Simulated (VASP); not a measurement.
Here is a VASP 6.6.1 calculation.

The input INCAR:

```
SYSTEM = TiB2
  PREC = Accurate
  ENCUT = 500
  EDIFF = 1E-6
  ISMEAR = 1
  SIGMA = 0.1
  LREAL = .FALSE.
  LASPH = .TRUE.
  NELM = 120
  ALGO = Normal
  ISIF = 2
  LWAVE = .FALSE.
  LCHARG = .FALSE.
  NBANDS = 69
  GGA_COMPAT = .FALSE.
```

Contents of KPOINTS:

```
Automatic mesh
0
G
  4 4 3
  0 0 0
```

File POSCAR:

```
TiB2
1.0
    4.5476285100      2.6255746023      0.0000000000
   -4.5476285601      2.6255745155      0.0000000000
    0.0000000000      0.0000000000      6.4483601689
Ti B
6 12
Direct
    0.0000000000      0.0000000000      0.0000000000
    0.3333333333      0.6666666667      0.0000000000
    0.6666666667      0.3333333333      0.0000000000
    0.0000000000      0.0000000000      0.5000000000
    0.3333333333      0.6666666667      0.5000000000
    0.6666666667      0.3333333333      0.5000000000
    0.0000000000      0.6666666667      0.2500000000
    0.3333333333      0.3333333334      0.2500000000
    0.6666666667      0.0000000000      0.2500000000
    0.0000000000      0.3333333333      0.2500000000
    0.3333333333      0.0000000000      0.2500000000
    0.6666666667      0.6666666666      0.2500000000
    0.0000000000      0.6666666667      0.7500000000
    0.3333333333      0.3333333334      0.7500000000
    0.6666666667      0.0000000000      0.7500000000
    0.0000000000      0.3333333333      0.7500000000
    0.3333333333      0.0000000000      0.7500000000
    0.6666666667      0.6666666666      0.7500000000
```

Potentials or basis: VASP PAW LDA potentials, release 64 (Ti_sv, B).

Launch:

```console
$ cat potpaw_LDA.64/Ti_sv/POTCAR potpaw_LDA.64/B/POTCAR > POTCAR
$ mpirun -np 1 vasp_std > vasp.out
```

Task: What does it give for the band gap on the k mesh?

Result: Zero (bands 54 and 55 overlap by 0.39 eV).

Task: Predict the pressure.

Result: -10.7 GPa.

Stress tensor (GPa, compression positive):
```
-11.15   0.00   0.00
  0.00 -11.15   0.00
  0.00   0.00  -9.76
```

Caveat: the cell stands under tension.

Run time: the LDA single point behind this (18 atoms in its input) needed 1.9 min on one MPI rank of Intel Xeon (Emerald Rapids). The host was shared with other jobs, which can slow a run.
